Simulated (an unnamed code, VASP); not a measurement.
TaN: VASP beside the unnamed code

```
Ta N
1.0
     0.00000    2.17476    2.17476
     2.17476    0.00000    2.17476
     2.17476    2.17476    0.00000
Ta N
1 1
Direct
  0.00000 0.00000 0.00000
  0.50000 0.50000 0.50000
```

Alike in both runs: task relaxation of cell and atoms; functional LDA; k mesh 16 × 16 × 16; occupations gaussian, width 0.1 eV; no spin polarisation.

```csv
,VASP,unnamed code
version,VASP 6.6.1,unnamed code
potentials or method,"VASP PAW LDA potentials, release 64 (Ta_pv, N), cutoff 600 eV","scalar-relativistic, plane waves, PAW"
valence electrons in the cell,16,18
```

```csv
,VASP,unnamed code,unnamed code less VASP
"gap on the k mesh at the Fermi level, each at its own relaxed structure (eV)",none,none,-
relaxed volume (Å³/atom),10.33,10.27,-0.061
relaxed cell length with the largest relative difference (Å),3.080,3.074,-0.0060
```

LDA's correlation is that of Perdew and Zunger in VASP and of Perdew and Wang (1992) in the unnamed code. A gap of «none» marks a metal or a gap that the smearing closes. VASP's potentials hold 16 valence electrons a cell and the unnamed code's 18, so a difference there can come from the potentials and not from the codes.

Spin-orbit coupling is off throughout.

Cost of the runs:

- unnamed code: 2.7 s of wall time on 4 threads of an AMD EPYC 7R13 (Zen 3), started by `dft run input.yaml --threads 4 --pin off --max-ram 46080MiB --backend cpu --events-out ev --progress --plain --runs-dir out`.

Each time is that of a single run on a host shared with other jobs, which can slow it. The unnamed code's time covers its whole relaxation, of 4 steps. The unnamed code was a development build.
